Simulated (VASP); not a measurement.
# NaAl (Fm-3m) in VASP: relaxation of cell and atoms with PBE

Aim: the relaxation of cell and atoms of NaAl with PBE.

Program: VASP 6.6.1. These are calculated values, not measurements. Logs are shortened: lines on timing, memory, paths and dates and some standing lists are left out, and cuts for length are marked.

**1. The cell of the first run**

It takes space group Fm-3m (No. 225, cubic). The conventional cell has a = 6.126 Å, b = 6.126 Å, c = 6.126 Å, α = 90.00°, β = 90.00°, γ = 90.00°. Na (site symmetry m-3m) has 6 Al at 3.06 Å within 4.0 Å. Al (site symmetry m-3m) has 6 Na at 3.06 Å within 4.0 Å.

**2. Relaxation of cell and atoms, PBE**

File INCAR:

```
SYSTEM = NaAl
PREC = Accurate
ENCUT = 600
EDIFF = 1E-6
ISMEAR = 0
SIGMA = 0.1
LREAL = .False.
LASPH = .True.
NELM = 80
ALGO = Normal
ISIF = 3
LWAVE = .False.
LCHARG = .False.
GGA = PE
IBRION = 2
NSW = 100
EDIFFG = -0.01
```

File KPOINTS:

```
Automatic mesh
0
Gamma
  16 16 16
  0 0 0
```

File POSCAR:

```
NaAl
1.0
    0.0000000000      3.0631263024      3.0631263024
    3.0631263024      0.0000000000      3.0631263024
    3.0631263024      3.0631263024      0.0000000000
Na Al
1 1
Direct
    0.0000000000      0.0000000000      0.0000000000
    0.5000000000      0.5000000000      0.5000000000
```

Potentials or basis: VASP PAW PBE potentials, release 64 (Na_pv, Al).

Launch:

```sh
$ cat potpaw_PBE.64/Na_pv/POTCAR potpaw_PBE.64/Al/POTCAR > POTCAR
$ mpirun -np 1 vasp_std > vasp.out
```

OUTCAR:

```text
SYSTEM = NaAl
   PREC = Accurate
   ENCUT = 600
   EDIFF = 1E-6
   ISMEAR = 0
   LREAL = .False.
   LASPH = .True.
   NELM = 80
   ISIF = 3
   GGA = PE
   IBRION = 2
   NSW = 100
   EDIFFG = -0.01

 ion  position               nearest neighbor table
   1  0.000  0.000  0.000-   2 3.06   2 3.06   2 3.06   2 3.06   2 3.06   2 3.06
   2  0.500  0.500  0.500-   1 3.06   1 3.06   1 3.06   1 3.06   1 3.06   1 3.06

  LATTYP: Found a face centered cubic cell.
 ALAT       =     6.1262526048

  Lattice vectors:

 A1 = (   0.0000000000,   3.0631263024,   3.0631263024)
 A2 = (   3.0631263024,   0.0000000000,   3.0631263024)
 A3 = (   3.0631263024,   3.0631263024,   0.0000000000)

Analysis of symmetry for initial positions (statically):
=====================================================================
 Subroutine PRICEL returns:
 Original cell was already a primitive cell.

 Routine SETGRP: Setting up the symmetry group for a
 face centered cubic supercell.

 Subroutine GETGRP returns: Found 48 space group operations
 (whereof 48 operations were pure point group operations)
 out of a pool of 48 trial point group operations.

The static configuration has the point symmetry O_h .

Analysis of symmetry for dynamics (positions and initial velocities):
=====================================================================
 Subroutine PRICEL returns:
 Original cell was already a primitive cell.

 Routine SETGRP: Setting up the symmetry group for a
 face centered cubic supercell.

 Subroutine GETGRP returns: Found 48 space group operations
 (whereof 48 operations were pure point group operations)
 out of a pool of 48 trial point group operations.

The dynamic configuration has the point symmetry O_h .

 Subroutine INISYM returns: Found 48 space group operations
 (whereof 48 operations are pure point group operations),
 and found     1 'primitive' translations

----------------------------------------------------------------------------------------

                                     Primitive cell

  volume of cell :      57.4811

  direct lattice vectors                    reciprocal lattice vectors
     0.000000000  3.063126302  3.063126302    -0.163231924  0.163231924  0.163231924
     3.063126302  0.000000000  3.063126302     0.163231924 -0.163231924  0.163231924
     3.063126302  3.063126302  0.000000000     0.163231924  0.163231924 -0.163231924

  length of vectors
     4.331914760  4.331914760  4.331914760     0.282725986  0.282725986  0.282725986

  position of ions in fractional coordinates (direct lattice)
     0.000000000  0.000000000  0.000000000
[... 99 lines left out ...]
  volume/ion in A,a.u.               =      28.74       193.95
  Fermi-wavevector in a.u.,A,eV,Ry     =   0.913903  1.727026 11.363831  0.835218
  Thomas-Fermi vector in A             =   2.038468
   LORBIT       =      0    0 simple, 1 ext, 2 COOP (PROOUT), +10 PAW based schemes
   GGA     = PE    functional components
   LHFCALC =     F    Hartree Fock is set to
   AEXX    =    0.0000 exact exchange contribution
   IVDW    =     0    specifies the selected vdW correction
   LEPSILON=     F    determine dielectric tensor
   LRPA    =     F    only Hartree local field effects (RPA)
 conjugate gradient relaxation of ions
 non-spin polarized calculation
 Gauss-broadening in eV      SIGMA  =   0.10
  energy-cutoff  :      600.00
  volume of cell :       57.48
 maximum number of plane-waves:      1940
   NGX = 17   NGY = 17   NGZ = 17

--------------------------------------- Ionic step        1  -------------------------------------------

 number of electron      10.0000000 magnetization

 number of electron       9.9999992 magnetization

 Free energy of the ion-electron system (eV)
  ---------------------------------------------------
  ext. energy  EPLUGINS =         0.00000000
  ---------------------------------------------------
  free energy    TOTEN  =        -3.78401563 eV

  energy without entropy =       -3.77884696  energy(sigma->0) =       -3.78143129

------------------------ aborting loop because EDIFF is reached ----------------------------------------

  FORCE on cell =-STRESS in cart. coord.  units (eV):
  Direction    XX          YY          ZZ          XY          YZ          ZX
  --------------------------------------------------------------------------------------
  -------------------------------------------------------------------------------------
  Total        0.0462856      0.0462856      0.0462856      0.0000000      0.0000000      0.0000000
  in kB        1.2901249      1.2901249      1.2901249      0.0000000      0.0000000      0.0000000
  external PRESSURE =       1.2901249 kB  Pullay stress =       0.0000000 kB
[... 95 lines left out ...]
--------------------------------------- Ionic step        4  -------------------------------------------

 number of electron       9.9999992 magnetization

 Free energy of the ion-electron system (eV)
  ---------------------------------------------------
  ext. energy  EPLUGINS =         0.00000000
  ---------------------------------------------------
  free energy    TOTEN  =        -3.78431662 eV

  energy without entropy =       -3.77910997  energy(sigma->0) =       -3.78171330

 E-fermi :   1.8431     XC(G=0):  -7.7157

 val. band max:        1.8106406056   @ k =  -0.3125   0.2500   0.0000
 cond. band min:       1.8524361699   @ k =  -0.4375   0.3750   0.1875
 fundamental gap:      0.0417955644
 Fermi energy:         1.8430781676

 k-point     1 :       0.0000    0.0000    0.0000
  band No.  band energies     occupation
      1     -22.2682      2.00000
      2     -22.2682      2.00000
      3     -22.2682      2.00000
      4      -4.3979      2.00000
      5       5.2138      0.00000
      6       5.2138      0.00000
      7       5.2138      0.00000
      8       7.9357      0.00000
      9       7.9357      0.00000
[... 265 lines left out ...]
 k-point    24 :      -0.0625    0.0625    0.0000
  band No.  band energies     occupation
      1     -22.2690      2.00000
      2     -22.2684      2.00000
      3     -22.2682      2.00000
      4      -4.2854      2.00000
      5       4.4914      0.00000
      6       4.8325      0.00000
      7       5.1887      0.00000
      8       7.8322      0.00000
      9       8.0559      0.00000

 [... further k-points ...]

------------------------ aborting loop because EDIFF is reached ----------------------------------------

  FORCE on cell =-STRESS in cart. coord.  units (eV):
  Direction    XX          YY          ZZ          XY          YZ          ZX
  --------------------------------------------------------------------------------------
  -------------------------------------------------------------------------------------
  Total        0.0161661      0.0161661      0.0161661      0.0000000     -0.0000000     -0.0000000
  in kB        0.4467010      0.4467010      0.4467010      0.0000000     -0.0000000     -0.0000000
  external PRESSURE =       0.4467010 kB  Pullay stress =       0.0000000 kB
[... 17 lines left out ...]
  FREE ENERGIE OF THE ION-ELECTRON SYSTEM (eV)
  ---------------------------------------------------
  free  energy   TOTEN  =        -3.7843166212 eV

  energy  without entropy=       -3.7791099741  energy(sigma->0) =       -3.78171330

 reached required accuracy - stopping structural energy minimisation
```

OSZICAR:

```text
N       E                     dE             d eps       ncg     rms          rms(c)
DAV:   1     0.293780871054E+02    0.29378E+02   -0.54427E+03  2610   0.107E+03
DAV:   2    -0.290488809897E+01   -0.32283E+02   -0.31875E+02  2728   0.165E+02
DAV:   3    -0.378054835026E+01   -0.87566E+00   -0.87041E+00  3273   0.338E+01
DAV:   4    -0.379369999113E+01   -0.13152E-01   -0.13149E-01  3324   0.363E+00
[... 21 lines left out ...]
DAV:   1    -0.378519226986E+01   -0.89713E-03   -0.28358E-02  2768   0.333E+00    0.203E-01
DAV:   2    -0.378454064459E+01    0.65163E-03   -0.74932E-04  2781   0.562E-01    0.103E-01
DAV:   3    -0.378432825261E+01    0.21239E-03   -0.36223E-04  2807   0.375E-01    0.110E-02
DAV:   4    -0.378431668596E+01    0.11567E-04   -0.14842E-05  2750   0.797E-02    0.353E-03
DAV:   5    -0.378431662119E+01    0.64776E-07   -0.13174E-07  1372   0.675E-03
   4 F= -.37843166E+01 E0= -.37817133E+01  d E =-.300996E-03
```

CONTCAR:

```text
NaAl
   1.00000000000000
     0.0000000000000000    3.0720154229918757    3.0720154229918757
     3.0720154229918757   -0.0000000000000000    3.0720154229918757
     3.0720154229918757    3.0720154229918757    0.0000000000000000
  Na              Al
     1     1
Direct
     0.0000000000000000    0.0000000000000000    0.0000000000000000
     0.5000000000000000    0.5000000000000000    0.5000000000000000

  0.00000000E+00  0.00000000E+00  0.00000000E+00
  0.00000000E+00  0.00000000E+00  0.00000000E+00
```

It took 58 s on 1 thread of Intel Xeon 6975P-C (Granite Rapids), shared host; peak memory 0.26 GiB.

What came out:

* Free energy: -3.7843 eV
* Relaxed volume: 28.99 Å³/atom
* Relaxed cell: a = 4.344 Å, b = 4.344 Å, c = 4.344 Å, α = 60.00°, β = 60.00°, γ = 60.00°
* Space group after relaxing (to 0.1 Å): Fm-3m (No. 225)
* Energy gained by relaxing: 0.2 meV/atom
* Ionic steps: 4
* Pressure after relaxing: 0.0 GPa
* Band gap on the k mesh: zero (bands 5 and 6 overlap by 4.20 eV)

The path:
| step | energy change (eV) | largest force (eV/Å) | pressure (GPa) | volume (Å³) |
| --- | --- | --- | --- | --- |
| 1 | 0.0000 | 0.0000 | 0.13 | 57.48 |
| 2 | -0.0002 | 0.0000 | 0.10 | 57.67 |
| 3 | -0.0003 | 0.0000 | -0.09 | 58.25 |
| 4 | -0.0003 | 0.0000 | 0.04 | 57.98 |

Final structure:
```
Na Al
1.0
     0.00000    3.07202    3.07202
     3.07202    0.00000    3.07202
     3.07202    3.07202    0.00000
Na Al
1 1
Direct
  0.00000 0.00000 0.00000
  0.50000 0.50000 0.50000
```

Levels at points of the mesh, in eV from the Fermi level:
| k point | band 1 | band 2 | band 3 | band 4 | band 5 | band 6 | band 7 | band 8 | band 9 |
| --- | --- | --- | --- | --- | --- | --- | --- | --- | --- |
| (0.00, 0.00, 0.00) | -24.11 | -24.11 | -24.11 | -6.24 | 3.37 | 3.37 | 3.37 | 6.09 | 6.09 |
| (0.50, 0.00, 0.00) | -24.12 | -24.11 | -24.11 | -4.35 | -2.08 | 2.54 | 2.54 | 4.85 | 5.77 |
| (0.50, 0.50, 0.00) | -24.12 | -24.11 | -24.11 | -3.70 | -1.53 | 1.19 | 1.19 | 3.23 | 3.36 |

The gap in the log of VASP goes by the Fermi energy; the results here count the filled bands.